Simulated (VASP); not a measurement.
Set up this calculation in VASP 6.6.1, as the native input.

| Property | Result |
| --- | --- |
| Task | single point |
| Functional | PBE |
| Potentials or basis | VASP PAW PBE potentials, release 64 (Zn, Ge_d) |
| Cutoff | 520 eV |
| k mesh | 4 × 4 × 4 |
| Occupations | gaussian, width 0.1 eV |
| Spin | no spin polarisation |
| Dipole correction | no |
| Further INCAR settings | ALGO = Normal; EDIFF = 1e-06; NBANDS = 35 |

The structure of ZnGe3 lies in POSCAR:

```
ZnGe3
1.0
    4.2891900000      0.0237800000     -0.0311000000
    0.0237800000      4.2856000000     -0.0045300000
   -0.0311000000     -0.0045300000      4.3099900000
Zn Ge
1 3
Direct
    0.0044300000      0.0009700000      0.0081800000
    0.9925300000      0.4954100000      0.5057800000
    0.4958000000      0.9970100000      0.5061200000
    0.5068700000      0.5053100000      0.0008500000
```

One way to write it, as run:

INCAR

```
ALGO = Normal ; EDIFF = 1E-6
ENCUT = 520 ; GGA = PE
ISIF = 2 ; ISMEAR = 0
LASPH = True ; LCHARG = False
LREAL = False ; LWAVE = False
NBANDS = 35 ; NELM = 100
PREC = Accurate ; SIGMA = 0.1
```

KPOINTS

```
k-points
0
Gamma
  4 4 4
```

Potentials or basis: VASP PAW PBE potentials, release 64 (Zn, Ge_d).

Command:

```sh
$ cat potpaw_PBE.64/Zn/POTCAR potpaw_PBE.64/Ge_d/POTCAR > POTCAR
$ mpirun -np 1 vasp_std > vasp.out
```

It gave:

| Quantity | Value |
| --- | --- |
| Pressure | -4.1 GPa |
| Largest force | 0.028 eV/Å |
| Band gap on the k mesh | zero (band 27 reaches 6.13 eV, above the bottom of band 28 at 2.11 eV) |

Caveat: the k points lie up to 0.37 Å⁻¹ apart.

It took 2.4 min on 1 thread of AMD EPYC 7R13 (shared host), peak memory 0.19 GiB.
